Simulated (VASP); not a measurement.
# Ta3N (P-3m1) in VASP: single point with PBE+U

Aim: the single point of Ta3N with PBE+U.

All numbers are computed with VASP 6.6.1; they aren't measurements. Logs are shortened: lines on timing, memory, paths and dates and some standing lists are left out, and cuts for length are marked.

## 1. The cell of the first run

Symmetry: P-3m1, No. 164, trigonal system. Conventional cell: a = 3.032 Å, b = 3.032 Å, c = 7.524 Å, α = 90.00°, β = 90.00°, γ = 120.00°. Within 3.2 Å of Ta (site symmetry 3m) lie 3 N at 2.19 Å and 12 Ta at 3.01 to 3.15 Å. Ta (site symmetry -3m) has 12 Ta at 3.01 to 3.03 Å and 2 N at 3.76 Å within 4.0 Å. Within 2.9 Å of N (site symmetry -3m) lie 6 Ta at 2.19 Å.

## 2. Single point, PBE+U

Contents of POSCAR:

```
Ta3N
1.0
    3.0322239879      0.0000000000      0.0000000000
   -1.5161119940      2.6259830035      0.0000000000
    0.0000000000      0.0000000000      7.5241370000
Ta N
3 1
Direct
    0.6666666667      0.3333333333      0.8260700000
    0.3333333333      0.6666666667      0.1739300000
    0.0000000000      0.0000000000      0.5000000000
    0.0000000000      0.0000000000      0.0000000000
```

Contents of INCAR.step1:

```
SYSTEM = Ta3N
PREC     = Accurate       ! precision mode
ENCUT    = 520            ! plane-wave cutoff, eV
EDIFF    = 1E-6           ! SCF threshold, eV
ISMEAR   = -1             ! smearing method
SIGMA    = 0.05           ! smearing width, eV
LREAL    = .False.        ! projectors in reciprocal space
LASPH    = .True.         ! aspherical terms in the spheres
NELM     = 200            ! most SCF steps
ALGO     = Normal         ! electronic algorithm
ISIF     = 2              ! what is computed and relaxed
LWAVE    = .False.        ! write WAVECAR
LCHARG   = .True.         ! write CHGCAR
LMAXMIX  = 4              ! l up to which the mixer works
LDAU     = .True.         ! DFT+U
LDAUTYPE = 2            
LDAUL    = 2 -1           ! shell
LDAUU    = 3 0            ! U, eV
LDAUJ    = 0 0          
LDAUPRINT= 1            
GGA      = PE             ! functional
NBANDS   = 30             ! bands
GGA_COMPAT= .False.      
NEDOS    = 2001           ! points of the DOS
LORBIT   = 11             ! projections on sites
```

Contents of KPOINTS.step1:

```
regular mesh
0
Gamma
  10 10 4
  0 0 0
```

Contents of INCAR.step2:

```
SYSTEM = Ta3N
PREC     = Accurate       ! precision mode
ENCUT    = 520            ! plane-wave cutoff, eV
EDIFF    = 1E-6           ! SCF threshold, eV
ISMEAR   = -5             ! smearing method
SIGMA    = 0.05           ! smearing width, eV
LREAL    = .False.        ! projectors in reciprocal space
LASPH    = .True.         ! aspherical terms in the spheres
NELM     = 200            ! most SCF steps
ALGO     = Normal         ! electronic algorithm
ISIF     = 2              ! what is computed and relaxed
LWAVE    = .False.        ! write WAVECAR
LCHARG   = .False.        ! write CHGCAR
LMAXMIX  = 4              ! l up to which the mixer works
LDAU     = .True.         ! DFT+U
LDAUTYPE = 2            
LDAUL    = 2 -1           ! shell
LDAUU    = 3 0            ! U, eV
LDAUJ    = 0 0          
LDAUPRINT= 1            
GGA      = PE             ! functional
LORBIT   = 11             ! projections on sites
NBANDS   = 30             ! bands
NEDOS    = 1001           ! points of the DOS
ICHARG   = 11             ! starting density
GGA_COMPAT= .False.
```

Contents of KPOINTS.step2:

```
regular mesh
0
Gamma
  15 15 6
  0 0 0
```

Potentials or basis: VASP PAW PBE potentials, release 64 (Ta_sv_GW, N).

The run is started by

```console
$ cat potpaw_PBE.64/Ta_sv_GW/POTCAR potpaw_PBE.64/N/POTCAR > POTCAR
$ cp INCAR.step1 INCAR
$ cp KPOINTS.step1 KPOINTS
$ mpirun -np 1 vasp_std > vasp.out
$ cp INCAR.step2 INCAR
$ cp KPOINTS.step2 KPOINTS
$ mpirun -np 1 vasp_std > vasp.out
```

OUTCAR:

```text
SYSTEM = Ta3N
   PREC = Accurate
   ENCUT = 520
   EDIFF = 1E-6
   ISMEAR = -5
   LREAL = .False.
   LASPH = .True.
   NELM = 200
   ISIF = 2
   GGA = PE
   LORBIT = 11
   ICHARG = 11

 ion  position               nearest neighbor table
   1  0.667  0.333  0.826-   4 2.19   4 2.19   4 2.19   3 3.01   3 3.01   3 3.01   2 3.15   2 3.15
                             2 3.15
   2  0.333  0.667  0.174-   4 2.19   4 2.19   4 2.19   3 3.01   3 3.01   3 3.01   1 3.15   1 3.15
                             1 3.15
   3  0.000  0.000  0.500-   1 3.01   2 3.01   1 3.01   2 3.01   1 3.01   2 3.01
   4  0.000  0.000  0.000-   1 2.19   2 2.19   1 2.19   2 2.19   1 2.19   2 2.19

  LATTYP: Found a hexagonal cell.
 ALAT       =     3.0322239879
 C/A-ratio  =     2.4813922158

  Lattice vectors:

 A1 = (   3.0322239879,   0.0000000000,   0.0000000000)
 A2 = (  -1.5161119940,   2.6259830035,   0.0000000000)
 A3 = (   0.0000000000,   0.0000000000,   7.5241370000)

Analysis of symmetry for initial positions (statically):
=====================================================================
 Subroutine PRICEL returns:
 Original cell was already a primitive cell.

 Routine SETGRP: Setting up the symmetry group for a
 hexagonal supercell.

 Subroutine GETGRP returns: Found 12 space group operations
 (whereof 12 operations were pure point group operations)
 out of a pool of 24 trial point group operations.

The static configuration has the point symmetry D_3d.

Analysis of symmetry for dynamics (positions and initial velocities):
=====================================================================
 Subroutine PRICEL returns:
 Original cell was already a primitive cell.

 Routine SETGRP: Setting up the symmetry group for a
 hexagonal supercell.

 Subroutine GETGRP returns: Found 12 space group operations
 (whereof 12 operations were pure point group operations)
 out of a pool of 24 trial point group operations.

The dynamic configuration has the point symmetry D_3d.

 Subroutine INISYM returns: Found 12 space group operations
 (whereof 12 operations are pure point group operations),
 and found     1 'primitive' translations

----------------------------------------------------------------------------------------

                                     Primitive cell

  volume of cell :      59.9115

  direct lattice vectors                    reciprocal lattice vectors
     3.032223988  0.000000000  0.000000000     0.329790940  0.190404888  0.000000000
    -1.516111994  2.625983004  0.000000000     0.000000000  0.380809776  0.000000000
     0.000000000  0.000000000  7.524137000     0.000000000  0.000000000  0.132905608

  length of vectors
     3.032223988  3.032223988  7.524137000     0.380809776  0.380809776  0.132905608

  position of ions in fractional coordinates (direct lattice)
     0.666666667  0.333333333  0.826070000
     0.333333333  0.666666667  0.173930000
     0.000000000  0.000000000  0.500000000
     0.000000000  0.000000000  0.000000000

  ion indices of the primitive-cell ions
   primitive index   ion index
                 1           1
                 2           2
                 3           3
[... 37 lines left out ...]
  0.333333 -0.000000  0.000000      6.000000
[... 16 lines left out ...]
  0.333333  0.200000  0.000000     12.000000
  0.400000  0.200000  0.000000      6.000000
 [... further k-points ...]
   k-points           NKPTS =    146   k-points in BZ     NKDIM =    146   number of bands    NBANDS=     30
   number of dos      NEDOS =   1001   number of ions     NIONS =      4
   total plane-waves  NPLWV =  32256
   dimension x,y,z NGX =    24 NGY =   24 NGZ =   56
   dimension x,y,z NGXF=    48 NGYF=   48 NGZF=  112
   ions per type =               3   1
   NGX,Y,Z   is equivalent  to a cutoff of  13.16, 13.16, 12.37 a.u.
   NGXF,Y,Z  is equivalent  to a cutoff of  26.32, 26.32, 24.75 a.u.
 SYSTEM =  Ta3N
   PREC   = accura    normal or accurate (medium, high low for compatibility)
   ISTART =      0    job   : 0-new  1-cont  2-samecut
   ICHARG =     11    charge: 1-file 2-atom 10-const
   ISPIN  =      1    spin polarized calculation?
   LNONCOLLINEAR =      F non collinear calculations
   LSORBIT =      F    spin-orbit coupling
   LASPH  =      T    aspherical Exc in radial PAW
   ENCUT  =  520.0 eV  38.22 Ry    6.18 a.u.   5.64  5.64 13.99*2*pi/ulx,y,z
   NELM   =    200;   NELMIN=  2; NELMDL=  0     # of ELM steps
   EDIFF  = 0.1E-05   stopping-criterion for ELM
   LREAL  =      F    real-space projection
   EDIFFG = 0.1E-04   stopping-criterion for IOM
   NSW    =      0    number of steps for IOM
   IBRION =     -1    ionic relax: 0-MD 1-quasi-New 2-CG
   NFREE  =      0    steps in history (QN), initial steepest desc. (CG)
   ISIF   =      2    stress and relaxation
   ISYM   =      2    0-nonsym 1-usesym 2-fastsym
   POTIM  = 0.5000    time-step for ionic-motion
   TEBEG  =    0.0;   TEEND  =   0.0 temperature during run
   PSTRESS=    0.0 pullay stress
   NELECT =      44.0000    total number of electrons
   NUPDOWN=      -1.0000    fix difference up-down
   EMIN   =  10.00;   EMAX   =-10.00  energy-range for DOS
   EFERMI =   0.00;   METHOD = LEGACY
   ISMEAR =    -5;   SIGMA  =   0.05  broadening in eV -4-tet -1-fermi 0-gaus
   EFERMI_NEDOS =   21; number of points for ismear=-14 and -15
   IALGO  =     38    algorithm
   IMIX   =      4    mixing-type and parameters
     AMIX     =   0.40;   BMIX     =  1.00
     AMIX_MAG =   1.60;   BMIX_MAG =  1.00
  volume/ion in A,a.u.               =      14.98       101.08
  Fermi-wavevector in a.u.,A,eV,Ry     =   1.477029  2.791181 29.682679  2.181615
  Thomas-Fermi vector in A             =   2.591483
   LORBIT       =     11    0 simple, 1 ext, 2 COOP (PROOUT), +10 PAW based schemes
 LDA+U is selected, type is set to LDAUTYPE =  2
   angular momentum for each species LDAUL =     2   -1
   U (eV)           for each species LDAUU =   3.0  0.0
   J (eV)           for each species LDAUJ =   0.0  0.0
   GGA     = PE    functional components
   LHFCALC =     F    Hartree Fock is set to
   AEXX    =    0.0000 exact exchange contribution
   IVDW    =     0    specifies the selected vdW correction
   LEPSILON=     F    determine dielectric tensor
   LRPA    =     F    only Hartree local field effects (RPA)
 non-spin polarized calculation
 Fermi weights with tetrahedron method with Bloechl corrections
  energy-cutoff  :      520.00
  volume of cell :       59.91
 maximum number of plane-waves:      1644
 NGX is ok and might be reduce to    24

atom =   1  type =  1  l = 2

 onsite density matrix

spin component  1
[... 83 lines left out ...]
  o =  0.1440  v = -0.4551  0.4958  0.0000  0.6542 -0.3449  0.0000  0.0000  0.0000  0.0000  0.0000      0.0000  0.0000  0.0000  0.0000  0.0000  0.0000  0.0000  0.0000  0.0000  0.0000
  o =  0.1440  v =  0.0000  0.0000  0.0000  0.0000  0.0000 -0.4551  0.4958  0.0000  0.6542 -0.3449      0.0000  0.0000  0.0000  0.0000  0.0000  0.0000  0.0000  0.0000  0.0000  0.0000
  o =  0.1440  v = -0.3449 -0.6542  0.0000  0.4958  0.4551  0.0000  0.0000  0.0000  0.0000  0.0000      0.0000  0.0000  0.0000  0.0000  0.0000  0.0000  0.0000  0.0000  0.0000  0.0000
  o =  0.1440  v =  0.0000  0.0000  0.0000  0.0000  0.0000 -0.3449 -0.6542  0.0000  0.4958  0.4551      0.0000  0.0000  0.0000  0.0000  0.0000  0.0000  0.0000  0.0000  0.0000  0.0000
  o =  0.2360  v =  0.0000  0.0000  0.0000  0.0000  0.0000  0.6542  0.3449 -0.0000  0.4551  0.4958      0.0000  0.0000  0.0000  0.0000  0.0000  0.0000  0.0000  0.0000  0.0000  0.0000
  o =  0.2360  v =  0.6542  0.3449 -0.0000  0.4551  0.4958  0.0000  0.0000  0.0000  0.0000  0.0000      0.0000  0.0000  0.0000  0.0000  0.0000  0.0000  0.0000  0.0000  0.0000  0.0000
  o =  0.2360  v =  0.0000  0.0000  0.0000  0.0000  0.0000  0.4958 -0.4551 -0.0000  0.3449 -0.6542      0.0000  0.0000  0.0000  0.0000  0.0000  0.0000  0.0000  0.0000  0.0000  0.0000
  o =  0.2360  v =  0.4958 -0.4551 -0.0000  0.3449 -0.6542  0.0000  0.0000  0.0000  0.0000  0.0000      0.0000  0.0000  0.0000  0.0000  0.0000  0.0000  0.0000  0.0000  0.0000  0.0000
  o =  0.2755  v =  0.0000  0.0000  1.0000  0.0000  0.0000  0.0000  0.0000  0.0000  0.0000  0.0000      0.0000  0.0000  0.0000  0.0000  0.0000  0.0000  0.0000  0.0000  0.0000  0.0000
  o =  0.2755  v =  0.0000  0.0000  0.0000  0.0000  0.0000  0.0000  0.0000  1.0000  0.0000  0.0000      0.0000  0.0000  0.0000  0.0000  0.0000  0.0000  0.0000  0.0000  0.0000  0.0000

 number of electron      44.0000003 magnetization

 Free energy of the ion-electron system (eV)
  ---------------------------------------------------
  ext. energy  EPLUGINS =         0.00000000
  ---------------------------------------------------
  free energy    TOTEN  =       -45.33665218 eV

  energy without entropy =      -45.33665218  energy(sigma->0) =      -45.33665218

 E-fermi :  11.5995     XC(G=0): -13.0712

 val. band max:       11.6269255184   @ k =   0.2000  -0.0000   0.0000
 cond. band min:      11.5429399997   @ k =   0.2667   0.2667   0.5000
 fundamental gap:     -0.0839855187
 Fermi energy:        11.5994762934

 k-point     1 :       0.0000    0.0000    0.0000
  band No.  band energies     occupation
      1     -57.4514      2.00000
      2     -57.4257      2.00000
      3     -56.9216      2.00000
      4     -24.1892      2.00000
      5     -23.9162      2.00000
      6     -23.5894      2.00000
[... 781 lines left out ...]
     29      16.2076      0.00000
     30      16.5717      0.00000

 [... further k-points ...]

------------------------ aborting loop because EDIFF is reached ----------------------------------------

  FORCE on cell =-STRESS in cart. coord.  units (eV):
  Direction    XX          YY          ZZ          XY          YZ          ZX
  --------------------------------------------------------------------------------------
  -------------------------------------------------------------------------------------
  Total        2.7224250      2.7224250      3.3157722     -0.0000000      0.0000000      0.0000000
  in kB       72.8042304     72.8042304     88.6717723     -0.0000000      0.0000000      0.0000000
  external PRESSURE =      78.0934110 kB  Pullay stress =       0.0000000 kB

 VOLUME and BASIS-vectors are now :
 -----------------------------------------------------------------------------
  energy-cutoff  :      520.00
  volume of cell :       59.91
      direct lattice vectors                 reciprocal lattice vectors
     3.032223988  0.000000000  0.000000000     0.329790940  0.190404888  0.000000000
    -1.516111994  2.625983004  0.000000000     0.000000000  0.380809776  0.000000000
     0.000000000  0.000000000  7.524137000     0.000000000  0.000000000  0.132905608

 POSITION                                       TOTAL-FORCE (eV/Angst)
 -----------------------------------------------------------------------------------
      1.51611      0.87533      6.21546         0.000000     -0.000000     -0.227086
     -0.00000      1.75066      1.30867        -0.000000      0.000000      0.227086
      0.00000      0.00000      3.76207         0.000000      0.000000      0.000000
      0.00000      0.00000      0.00000         0.000000      0.000000      0.000000
 -----------------------------------------------------------------------------------
    total drift:                                0.000000     -0.000000      0.000000

  FREE ENERGIE OF THE ION-ELECTRON SYSTEM (eV)
  ---------------------------------------------------
  free  energy   TOTEN  =       -45.3366521788 eV

  energy  without entropy=      -45.3366521788  energy(sigma->0) =      -45.33665218

 total charge

# of ion       s       p       d       f       tot
--------------------------------------------------
    1        3.334   6.056   2.188   0.073  11.650
    2        3.334   6.056   2.188   0.073  11.650
    3        3.553   6.052   2.027   0.025  11.656
    4        1.240   2.547   0.000   0.000   3.788
--------------------------------------------------
tot         11.460  20.710   6.402   0.172  38.744
```

Wall time 4.7 min (1 thread of Intel Xeon Platinum 8488C (Sapphire Rapids), shared host); peak memory 0.34 GiB.

What came out:

- Valence electrons inside the program's atomic spheres: Ta 11.65, 11.66 (each value once); N 3.79

Levels at points of the mesh, in eV from the Fermi level:
```csv
k point,band 20,band 21,band 22,band 23,band 24,band 25
"(0.00, 0.00, 0.00)",-0.36,-0.36,-0.29,0.41,0.41,0.88
"(0.00, 0.00, 0.50)",-1.18,-0.15,-0.15,0.65,0.65,1.18
```

Eigenvalues of the final occupation matrices:
```
    site  spin  trace               eigenvalues
site 1 d     1   1.12  0.20 0.20 0.23 0.23 0.24
site 1 d     2   1.12  0.20 0.20 0.23 0.23 0.24
site 2 d     1   1.12  0.20 0.20 0.23 0.23 0.24
site 2 d     2   1.12  0.20 0.20 0.23 0.23 0.24
site 3 d     1   1.04  0.14 0.14 0.24 0.24 0.28
site 3 d     2   1.04  0.14 0.14 0.24 0.24 0.28
```

Caveat: spin-orbit coupling is left out, which moves the levels of the heavy elements; U without spin polarisation on a metal has little footing.
